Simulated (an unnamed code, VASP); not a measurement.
# Ni in VASP and in the unnamed code

The input INCAR:

```
SYSTEM = Ni
PREC = Accurate ; ENCUT = 520
EDIFF = 1E-6 ; ISMEAR = -1
SIGMA = 0.05 ; LREAL = .FALSE.
LASPH = .TRUE. ; NELM = 150
ALGO = Normal ; ISIF = 2
LWAVE = .FALSE. ; LCHARG = .TRUE.
ISPIN = 2 ; MAGMOM = 0.463
LORBIT = 11 ; LMAXMIX = 4
GGA = CA ; LELF = .TRUE.
LVHAR = .TRUE. ; NBANDS = 15
```

The input KPOINTS:

```
Automatic mesh
0
G
  23 23 23
  0 0 0
```

POSCAR

```
Ni
1.0
    2.1980554348      0.0000000000      0.0000000000
    0.0000000000      2.1980554348      0.0000000000
    0.0000000000      0.0000000000      2.1980554348
Ni
1
Direct
    0.0000000000      0.0000000000      0.0000000000
```

Input for the unnamed code:

```yaml
crystal:
  lattice:
    - [2.1980554348, 0.0, 0.0]
    - [0.0, 2.1980554348, 0.0]
    - [0.0, 0.0, 2.1980554348]
  atoms:
    - { symbol: Ni, position: [0.0, 0.0, 0.0], spin: 0.463 }
hamiltonian:
  xc: lda
  pseudopotentials:
    kind: paw
    paw:
      Ni: "pseudopotentials/Ni.paw"
basis:
  ecutwfc: 420
  fft_grid_basis: typed
kpoints:
  mp_grid: { grid: [23, 23, 23], shift: [0, 0, 0] }
magnetization:
  spin_polarized: true
scf:
  occupations: { method: fermi_dirac, width: 0.05 }
output:
  stress: true
```

Alike in both runs: task single point; functional LDA; k mesh 23 × 23 × 23; occupations fermi-dirac, width 0.05 eV; collinear spin.

```csv
,VASP,unnamed code
version,VASP 6.6.1,unnamed code
potentials or method,"VASP PAW LDA potentials, release 64 (Ni), cutoff 520 eV","plane waves (420 eV) with PAW, scalar-relativistic"
valence electrons in the cell,10,18
```

|  | VASP | unnamed code | unnamed code less VASP |
| --- | --- | --- | --- |
| pressure (GPa) | 18.4 | 18.9 | +0.49 |
| net moment per atom (μB) | 0.35 | 0.39 | +0.039 |
| size of the moment on the site where the two differ most (μB) | 0.35 | 0.39 | +0.044 |

LDA's correlation is that of Perdew and Zunger in VASP and of Perdew and Wang (1992) in the unnamed code. Site moments also hang on the region over which each program counts them. VASP's potentials hold 10 valence electrons a cell and the unnamed code's 18, so a difference there can come from the potentials and not from the codes.
